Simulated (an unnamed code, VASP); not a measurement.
**One calculation of Te3Pb4Se, two programs**

```
Te Pb Se
1.0
     4.59345    0.00000    0.00000
     0.00000    4.59345    0.00000
     0.00000    0.00000   12.96101
Te Pb Se
3 4 1
Direct
  0.00000 0.00000 0.00000
  0.50000 0.50000 0.25092
  0.50000 0.50000 0.74908
  0.00000 0.00000 0.74158
  0.50000 0.50000 0.00000
  0.00000 0.00000 0.25842
  0.50000 0.50000 0.50000
  0.00000 0.00000 0.50000
```

Alike in both runs: functional PBE; k mesh 8 × 8 × 4; occupations gaussian, width 0.02 eV; no spin polarisation.

The unnamed code relaxed the structure, and its values are those at the end. VASP's run is a single point on that final structure, the one shown.

```csv
,VASP,unnamed code
version,VASP 6.6.1,unnamed code
potentials or method,"VASP PAW PBE potentials, release 64 (Te, Pb_d, Se)","scalar-relativistic, plane waves, PAW"
plane-wave cutoff (eV),520,420
valence electrons in the cell,80,120
```

|  | VASP | unnamed code | unnamed code less VASP |
| --- | --- | --- | --- |
| gap on the k mesh at the Fermi level (eV) | 0.45 | 0.44 | -0.004 |
| least direct gap on the mesh (eV) | 0.45 | 0.44 | -0.004 |
| pressure (GPa) | -0.1 | 0.0 | +0.04 |

With one functional, cell and mesh, what is left measures potentials, basis and numerics. VASP's potentials hold 80 valence electrons a cell and the unnamed code's 120, so a difference there can come from the potentials and not from the codes.

Neither program's run includes spin-orbit coupling.

Time and hardware:

- unnamed code: 31 s of wall time on 4 threads of an Arm Neoverse V2, started by `dft run input.yaml --threads 4 --pin off --max-ram 8192MiB --backend cpu --events-out ev --progress --plain --runs-dir out`.

Each run was timed once on a host shared with other jobs, which can slow it. The unnamed code's time covers its whole relaxation, of 2 steps. The unnamed code was a development build. These times show the scale of the cost.
